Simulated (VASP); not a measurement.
Nd3Si2I:

```
CELL_PARAMETERS angstrom
3.77627 0.00000 0.00000
0.00000 3.77627 0.00000
0.00000 0.00000 14.05226
ATOMIC_POSITIONS crystal
Nd 0.00000 0.00000 0.66477
Nd 0.00000 0.00000 0.33523
Nd 0.50000 0.50000 0.50000
Si 0.50000 0.50000 0.86814
Si 0.50000 0.50000 0.13186
I 0.00000 0.00000 0.00000
```

The cell was generated, and may not be a known phase.

```yaml
Program: VASP 6.6.1
Task: relaxation of cell and atoms
Functional: PBE
Potentials_or_basis: VASP PAW PBE potentials, release 64 (Nd_3, Si, I), 4f in core
Cutoff: 500 eV
k_mesh: 3 × 3 × 1
Occupations: gaussian, width 0.15 eV
Spin: no spin polarisation
```

At the start: pressure -3.8 GPa; volume 33.40 Å³/atom.

**Question.** Where does the relaxation end?

**Answer.** Over 22 steps the energy falls by 412.0 meV/atom and the volume is 28.38 Å³/atom (-15.0 %); space group P4/mmm (No. 123, to 0.1 Å) before and after.

Step by step:
```
step  energy change (eV)  largest force (eV/Å)  pressure (GPa)  volume (Å³)
   1              0.0000                1.4441           -3.78       200.39
   2             -0.6359                1.6335           -1.54       178.34
   3             -0.8687                1.7512            2.20       158.70
   4             -1.3693                1.6243            1.88       156.71
   5             -2.0686                0.1382            5.58       150.77
   6             -2.3882                0.2943            0.94       168.21
   7             -2.3902                0.3136            0.53       170.45
   8             -2.4197                0.1526            0.08       171.01
   9             -2.4282                0.1310           -0.30       171.53
  10             -2.4328                0.1415            0.02       170.12
  11             -2.4336                0.1492            0.22       169.24
  12             -2.4380                0.1325            0.15       169.61
  13             -2.4469                0.0903           -0.04       170.72
  14             -2.4523                0.0981           -0.36       172.85
  15             -2.4562                0.1264           -0.17       171.93
  16             -2.4606                0.2049            0.40       169.17
  17             -2.4625                0.1950            0.41       169.00
  18             -2.4668                0.1532            0.46       168.48
  19             -2.4628                0.1178            0.61       167.40
  20             -2.4677                0.1245            0.49       168.20
  21             -2.4709                0.0803            0.22       169.16
  22             -2.4722                0.0308           -0.07       170.26
```

Final structure:
```cif
data_structure
_symmetry_space_group_name_H-M 'P 1'
_symmetry_Int_Tables_number 1
_cell_length_a 3.6765
_cell_length_b 3.6765
_cell_length_c 12.5964
_cell_angle_alpha 90.000
_cell_angle_beta 90.000
_cell_angle_gamma 90.000
_cell_volume 170.26
loop_
_atom_site_label
_atom_site_type_symbol
_atom_site_fract_x
_atom_site_fract_y
_atom_site_fract_z
_atom_site_occupancy
Nd1 Nd 0.00000 0.00000 0.71065 1
Nd2 Nd 0.00000 0.00000 0.28935 1
Nd3 Nd 0.50000 0.50000 0.50000 1
Si1 Si 0.50000 0.50000 0.83951 1
Si2 Si 0.50000 0.50000 0.16049 1
I1 I 0.00000 0.00000 0.00000 1
```

Caveat: the k points lie up to 0.57 Å⁻¹ apart in the final cell, too coarse for converged energies and pressures of a metal; the volume moved by over 15 % at a fixed basis, so the end points are rough; the run has no spin polarisation.

The PBE cell relaxation behind this (6 atoms in its input) took 4.6 min on one MPI rank of Intel Xeon 6975P-C (Granite Rapids). The command was `mpirun -np 1 vasp_std > vasp.out`. The host was shared with other jobs.
